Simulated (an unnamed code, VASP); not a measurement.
TaSi2 in VASP and in the unnamed code

Contents of INCAR:

```
PREC = Accurate
ENCUT = 500
EDIFF = 1E-6
ISMEAR = 0
SIGMA = 0.1
LREAL = F
LASPH = T
NELM = 120
ALGO = Normal
ISIF = 2
LWAVE = F
LCHARG = T
GGA = RP
LELF = T
LVHAR = T
NBANDS = 16
GGA_COMPAT = F
```

KPOINTS

```
Automatic mesh
0
Gamma
  12 12 18
```

Contents of POSCAR:

```
TaSi2
1.0
    4.4075040954      0.0000000000      0.0000000000
   -2.2037520477      3.8170105139      0.0000000000
    0.0000000000      0.0000000000      2.6489483334
Ta Si
1 2
Direct
    0.0000000000      0.0000000000      0.0000000000
    0.6666666667      0.3333333333      0.5000000000
    0.3333333333      0.6666666667      0.5000000000
```

Input for the unnamed code:

```yaml
crystal:
  lattice:
    - [4.4075040954, 0.0, 0.0]
    - [-2.2037520477, 3.8170105139, 0.0]
    - [0.0, 0.0, 2.6489483334]
  atoms:
    - { symbol: Ta, position: [0.0, 0.0, 0.0] }
    - { symbol: Si, position: [0.6666666667, 0.3333333333, 0.5] }
    - { symbol: Si, position: [0.3333333333, 0.6666666667, 0.5] }
basis:
  xc_grid: 4
kpoints:
  mp_grid: { grid: [12, 12, 18] }
hamiltonian:
  xc: rpbe
scf:
  occupations: { method: gaussian, width: 0.1 }
output:
  forces: true
  eigenvalues: true
  stress: true
```

Alike in both runs: task single point; functional RPBE; k mesh 12 × 12 × 18; occupations gaussian, width 0.1 eV; no spin polarisation.

|  | VASP | unnamed code |
| --- | --- | --- |
| version | VASP 6.6.1 | unnamed code |
| potentials or method | VASP PAW PBE potentials, release 64 (Ta_pv, Si) | scalar-relativistic, plane waves, PAW |
| plane-wave cutoff (eV) | 500 | 420 |
| valence electrons in the cell | 19 | 21 |

VASP gave:

```
gap on the k mesh at the Fermi level (eV)                     : none
pressure (GPa)                                                : 2.1
traceless stress, the component that is largest in VASP (GPa) : 0.26
```

Q: What did the unnamed code give for the same quantities?

A: gap on the k mesh at the Fermi level (eV): none; pressure (GPa): 2.4; traceless stress, the component that is largest in VASP (GPa): 0.18.

VASP's potentials were made for PBE, not for RPBE. A gap of «none» marks a metal or a gap that the smearing closes. VASP's potentials hold 19 valence electrons a cell and the unnamed code's 21, so a difference there can come from the potentials and not from the codes.

Spin-orbit coupling is off throughout.

Cost of the runs:

- unnamed code: 3.4 s of wall time on 1 thread of an Intel Xeon 6975P-C (Granite Rapids), started by `dft run input.yaml --threads 1 --pin off --max-ram 2560MiB --backend cpu --events-out ev --progress --plain --runs-dir out`.

Each run was timed once on a host shared with other jobs, which can slow it. A time includes anything else that the run computed. The unnamed code was a development build. These times show the scale of the cost.
